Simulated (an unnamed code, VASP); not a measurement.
One calculation of GdCu3, two programs

The input INCAR:

```
ALGO = Normal ; EDIFF = 1E-7
ENCUT = 520 ; GGA = PS
ISIF = 2 ; ISMEAR = 0
ISPIN = 2 ; LASPH = True
LCHARG = True ; LDAU = True
LDAUJ = 0 0 ; LDAUL = 3 -1
LDAUPRINT = 1 ; LDAUTYPE = 2
LDAUU = 3 0 ; LELF = True
LMAXMIX = 6 ; LORBIT = 11
LREAL = False ; LVHAR = True
LWAVE = False ; MAGMOM = 7 0 0 0
NBANDS = 38 ; NELM = 150
PREC = Accurate ; SIGMA = 0.05
```

Contents of KPOINTS:

```
k-points
0
Gamma
  8 8 8
```

File POSCAR:

```
GdCu3
1.0
    4.0361002085      0.0000000000      0.0000000000
    0.0000000000      4.0361002085      0.0000000000
    0.0000000000      0.0000000000      4.0361002085
Gd Cu
1 3
Direct
    0.0000000000      0.0000000000      0.0000000000
    0.0000000000      0.5000000000      0.5000000000
    0.5000000000      0.5000000000      0.0000000000
    0.5000000000      0.0000000000      0.5000000000
```

Input for the unnamed code:

```yaml
crystal:
  lattice:
    - [4.0361002085, 0.0, 0.0]
    - [0.0, 4.0361002085, 0.0]
    - [0.0, 0.0, 4.0361002085]
  atoms:
    - { symbol: Gd, position: [0.0, 0.0, 0.0], spin: 7.0 }
    - { symbol: Cu, position: [0.0, 0.5, 0.5] }
    - { symbol: Cu, position: [0.5, 0.5, 0.0] }
    - { symbol: Cu, position: [0.5, 0.0, 0.5] }
basis:
  ecutwfc: 420
  ecutrho_ratio: 4
kpoints:
  mp_grid: { grid: [8, 8, 8] }
hamiltonian:
  xc: pbesol
  hubbard: { sites: [{ species: Gd, l: f, u_eff: 3.0 }], double_counting: fll }
scf:
  occupations: { method: gaussian, width: 0.05 }
output:
  forces: true
  stress: true
magnetization:
  spin_polarized: true
```

Alike in both runs: task single point; functional PBEsol; k mesh 8 × 8 × 8; occupations gaussian, width 0.05 eV; collinear spin; Hubbard terms Gd f U = 3.0 eV.

|  | VASP | unnamed code |
| --- | --- | --- |
| version | VASP 6.6.1 | unnamed code |
| potentials or method | VASP PAW PBE potentials, release 64 (Gd, Cu) | scalar-relativistic, plane waves, PAW |
| plane-wave cutoff (eV) | 520 | 420 |
| valence electrons in the cell | 51 | 75 |

The unnamed code gave:

| Quantity | Value |
| --- | --- |
| pressure (GPa) | 0.3 |
| net moment per atom (μB) | 1.87 |
| size of the moment on the site where the two differ most (μB) | 7.06 |

**Question.** What did VASP give for the same quantities?

**Answer.** Pressure (GPa): 0.7; net moment per atom (μB): 1.87; size of the moment on the site where the two differ most (μB): 6.94.

VASP's potentials were made for PBE, not for PBEsol. Site moments also hang on the region over which each program counts them. The programs project onto different local orbitals, so the same U acts differently, and such runs can settle in different states. VASP's potentials hold 51 valence electrons a cell and the unnamed code's 75, so a difference there can come from the potentials and not from the codes. The unnamed code's warnings: filled band counts differ across k points.

Spin-orbit coupling is off throughout.

Run times:

- unnamed code: 14 s of wall time on 4 threads (processor not recorded), started by `dft run input.yaml --threads 4 --pin off --max-ram 4096MiB --backend cpu --events-out ev --progress --plain --runs-dir out`.

Each time is that of a single run on a host shared with other jobs, which can slow it. A run may also have computed things that aren't shown. The unnamed code was a development build.
